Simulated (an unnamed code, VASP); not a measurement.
## Ir: VASP beside the unnamed code

```
Ir
1.0
    11.90298    0.00000    0.00000
     0.00000    2.17221    0.00000
     0.00000    0.00000    6.99583
Ir
2
Direct
  0.25000 0.00000 0.16399
  0.75000 0.00000 0.83601
```

Alike in both runs: task single point; functional LDA; k mesh 3 × 13 × 4; occupations gaussian, width 0.05 eV; no spin polarisation.

```csv
,VASP,unnamed code
version,VASP 6.6.1,unnamed code
potentials or method,"VASP PAW LDA potentials, release 64 (Ir), cutoff 520 eV","plane waves, PAW"
valence electrons in the cell,18,34
```

The unnamed code gave:

```
pressure (GPa)                                                : 2.0
traceless stress, the component that is largest in VASP (GPa) : 4.16
```

Problem. Which values does VASP return?

Solution. Pressure (GPa): 1.9; traceless stress, the component that is largest in VASP (GPa): 3.95.

LDA's correlation is that of Perdew and Zunger in VASP and of Perdew and Wang (1992) in the unnamed code. VASP's potentials hold 18 valence electrons a cell and the unnamed code's 34, so a difference there can come from the potentials and not from the codes.

Spin-orbit coupling is off throughout.
